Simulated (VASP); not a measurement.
# WS2 in VASP: notebook, part 2 of 2

VASP 6.6.1.

### Step 3. Single point, PBEsol

INCAR reads:

```
SYSTEM = WS2
PREC = Accurate
ENCUT = 520
EDIFF = 1E-6
ISMEAR = 0
SIGMA = 0.02
LREAL = .FALSE.
LASPH = .TRUE.
NELM = 100
ALGO = Normal
ISIF = 2
LWAVE = .FALSE.
LCHARG = .TRUE.
GGA = PS
LELF = .TRUE.
LVHAR = .TRUE.
NBANDS = 20
```

KPOINTS reads:

```
Automatic mesh
0
G
  12 12 2
  0 0 0
```

POSCAR reads:

```
WS2
1.0
    3.1457762274      0.0000000000      0.0000000000
   -1.5728881137      2.7243221276      0.0000000000
    0.0000000000      0.0000000000     17.2077223777
W S
1 2
Direct
    0.3333333333      0.6666666667      0.0000000000
    0.6666666667      0.3333333333      0.9089535471
    0.6666666667      0.3333333333      0.0910464529
```

Potentials or basis: VASP PAW PBE potentials, release 64 (W_sv, S).

Launch:

```
cat potpaw_PBE.64/W_sv/POTCAR potpaw_PBE.64/S/POTCAR > POTCAR
mpirun -np 1 vasp_std > vasp.out
```

It took 6.4 min on 1 thread of AMD EPYC 7R43 (Zen 3), shared host; peak memory 0.25 GiB.

The run converged. Its results:

```yaml
Free_energy: -25.2490 eV
Largest_force: 0.025 eV/Å
Band_gap_on_the_k_mesh: 1.94 eV
```

Forces in eV/Å, atoms in the order of the input:
```
W    0.000  0.000  0.000
S    0.000  0.000 -0.025
S    0.000  0.000  0.025
```

Levels at points of the mesh, in eV from the valence-band top:
```csv
k point,band 10,band 11,band 12,band 13,band 14,band 15,band 16,band 17
"(0.00, 0.00, 0.00)",-2.19,-1.57,-1.57,-0.13,2.99,2.99,3.17,3.17
"(0.50, 0.00, 0.00)",-3.44,-2.19,-1.19,-0.96,3.01,3.43,4.09,4.86
"(0.00, 0.00, 0.50)",-2.19,-1.57,-1.57,-0.13,2.99,2.99,3.17,3.17
"(0.50, 0.00, 0.50)",-3.44,-2.19,-1.19,-0.96,3.01,3.43,4.09,4.86
```

Caveat: there is no dipole correction, which matters where the two faces differ; the PAW data sets were made with another functional, which shifts forces and pressure a little; spin-orbit coupling is left out, which moves the levels of the heavy elements.

### Step 4. Single point, PBEsol (strain along c alone, the other axes held: +3.0 %, then relaxed in part)

INCAR reads:

```
SYSTEM = WS2
PREC = Accurate
ENCUT = 520
EDIFF = 1E-6
ISMEAR = 0
SIGMA = 0.02
LREAL = .False.
LASPH = .True.
NELM = 100
ALGO = Normal
ISIF = 2
LWAVE = .False.
LCHARG = .False.
GGA = PS
NBANDS = 20
```

KPOINTS reads:

```
Automatic mesh
0
Gamma
  12 12 2
  0 0 0
```

POSCAR reads:

```
WS2
1.0
    3.1457762274      0.0000000000      0.0000000000
   -1.5728881137      2.7243221276      0.0000000000
    0.0000000000      0.0000000000     17.4620236936
W S
1 2
Direct
    0.3333333333      0.6666666667      0.0000000000
    0.6666666667      0.3333333333      0.9102792400
    0.6666666667      0.3333333333      0.0897207600
```

Launch:

```
cat potpaw_PBE.64/W_sv/POTCAR potpaw_PBE.64/S/POTCAR > POTCAR
mpirun -np 1 vasp_std > vasp.out
```

Wall time 6.7 min (1 thread of AMD EPYC 7R43 (Zen 3), shared host); peak memory 0.26 GiB.

The run converged. Its results:

- Free energy: -25.2490 eV
- Largest force: 0.025 eV/Å
- Band gap on the k mesh: 1.94 eV

Forces on the atoms (eV/Å):
```
W    0.000  0.000  0.000
S    0.000  0.000 -0.025
S    0.000  0.000  0.025
```

Levels at points of the mesh, in eV from the valence-band top:
| k point | band 9 | band 10 | band 11 | band 12 | band 13 | band 14 | band 15 | band 16 | band 17 | band 18 |
| --- | --- | --- | --- | --- | --- | --- | --- | --- | --- | --- |
| (0.00, 0.00, 0.00) | -2.85 | -2.19 | -1.57 | -1.57 | -0.13 | 2.99 | 2.99 | 3.17 | 3.17 | 5.09 |
| (0.50, 0.00, 0.00) | -4.52 | -3.44 | -2.19 | -1.19 | -0.96 | 3.01 | 3.43 | 4.09 | 4.86 | 5.17 |
| (0.00, 0.00, 0.50) | -2.85 | -2.19 | -1.57 | -1.57 | -0.13 | 2.99 | 2.99 | 3.17 | 3.17 | 5.15 |
| (0.50, 0.00, 0.50) | -4.52 | -3.44 | -2.19 | -1.19 | -0.96 | 3.01 | 3.43 | 4.09 | 4.86 | 5.17 |

Caveat: the cell differs from its parent crystal (strain along c alone, the other axes held: +3.0 %, then relaxed in part); there is no dipole correction, which matters where the two faces differ; the PAW data sets were made with another functional, which shifts forces and pressure a little; spin-orbit coupling is left out, which moves the levels of the heavy elements.

### Step 5. Single point, PBEsol

This run uses another cell than the first one.

INCAR reads:

```
PREC = Accurate ; ENCUT = 520
EDIFF = 1E-6 ; ISMEAR = 0
SIGMA = 0.02 ; LREAL = F
LASPH = T ; NELM = 80
ALGO = Normal ; ISIF = 2
LWAVE = F ; LCHARG = F
GGA = PS ; NBANDS = 20
```

KPOINTS reads:

```
regular mesh
0
Gamma
  12 12 2
```

POSCAR is that of step 4.

Launch:

```
cat potpaw_PBE.64/W_sv/POTCAR potpaw_PBE.64/S/POTCAR > POTCAR
mpirun -np 1 vasp_std > vasp.out
```

Wall time 7.2 min (1 thread of AMD EPYC 7R43 (Zen 3), shared host); peak memory 0.26 GiB.

It converged, with:

```
Free energy            : -25.2490 eV
Largest force          : 0.025 eV/Å
Band gap on the k mesh : 1.94 eV
```

Forces on the atoms (eV/Å):
```
W    0.000  0.000  0.000
S    0.000  0.000 -0.025
S    0.000  0.000  0.025
```

Levels at points of the mesh, in eV from the valence-band top:
```csv
k point,band 9,band 10,band 11,band 12,band 13,band 14,band 15,band 16,band 17,band 18
"(0.00, 0.00, 0.00)",-2.85,-2.19,-1.57,-1.57,-0.13,2.99,2.99,3.17,3.17,5.09
"(0.50, 0.00, 0.00)",-4.52,-3.44,-2.19,-1.19,-0.96,3.01,3.43,4.09,4.86,5.17
"(0.00, 0.00, 0.50)",-2.85,-2.19,-1.57,-1.57,-0.13,2.99,2.99,3.17,3.17,5.15
"(0.50, 0.00, 0.50)",-4.52,-3.44,-2.19,-1.19,-0.96,3.01,3.43,4.09,4.86,5.17
```

Caveat: there is no dipole correction, which matters where the two faces differ; the PAW data sets were made with another functional, which shifts forces and pressure a little; spin-orbit coupling is left out, which moves the levels of the heavy elements.
